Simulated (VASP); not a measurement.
Set up this calculation in VASP 6.6.1, as the native input.

| Property | Result |
| --- | --- |
| Task | single point |
| Functional | PBE |
| Potentials or basis | VASP PAW PBE potentials, release 64 (V_sv, Ge_d, O) |
| Cutoff | 520 eV |
| k mesh | 4 × 4 × 2 |
| Occupations | gaussian, width 0.15 eV |
| Spin | collinear spin, ferromagnetic start |
| Starting moments | [2.0, 2.0, 0.0, 0.0, 0.0] μB |
| Dipole correction | no |
| Further INCAR settings | ALGO = Normal; EDIFF = 1e-07; NBANDS = 38 |

The structure of V2GeO2 lies in POSCAR:

```
V2GeO2
1.0
    3.0728456591      0.0000000000      0.0000000000
   -1.5364228295      2.6611624027      0.0000000000
    0.0000000000      0.0000000000      8.3001877156
V Ge O
2 1 2
Direct
    0.3333333333      0.6666666667      0.2477393932
    0.6666666667      0.3333333333      0.7522606068
    0.0000000000      0.0000000000      0.0000000000
    0.6666666667      0.3333333333      0.3337287832
    0.3333333333      0.6666666667      0.6662712168
```

One way to write it, as run:

INCAR

```
SYSTEM = V2GeO2
PREC = Accurate ; ENCUT = 520
EDIFF = 1E-7 ; ISMEAR = 0
SIGMA = 0.15 ; LREAL = .False.
LASPH = .True. ; NELM = 150
ALGO = Normal ; ISIF = 2
LWAVE = .False. ; LCHARG = .False.
ISPIN = 2 ; MAGMOM = 2 2 0 0 0
LORBIT = 11 ; LMAXMIX = 4
GGA = PE ; NBANDS = 38
```

KPOINTS

```
regular mesh
0
Gamma
  4 4 2
  0 0 0
```

Potentials or basis: VASP PAW PBE potentials, release 64 (V_sv, Ge_d, O).

Run with:

```bash
$ cat potpaw_PBE.64/V_sv/POTCAR potpaw_PBE.64/Ge_d/POTCAR potpaw_PBE.64/O/POTCAR > POTCAR
$ mpirun -np 1 vasp_std > vasp.out
```

It gave:

```yaml
Pressure: 0.9 GPa
Largest_force: 0.069 eV/Å
Net_moment: 3.37 μB per cell
Site_moments: V +1.67; Ge -0.09; O -0.07 μB
Valence_electrons_inside_the_program's_atomic_spheres: V 11.56; Ge 12.37; O 5.03
```

Caveat: the k points lie up to 0.59 Å⁻¹ apart.

It took 69 s on 1 thread of Oxide Virtual Turin-like Processor (shared host), peak memory 0.19 GiB.
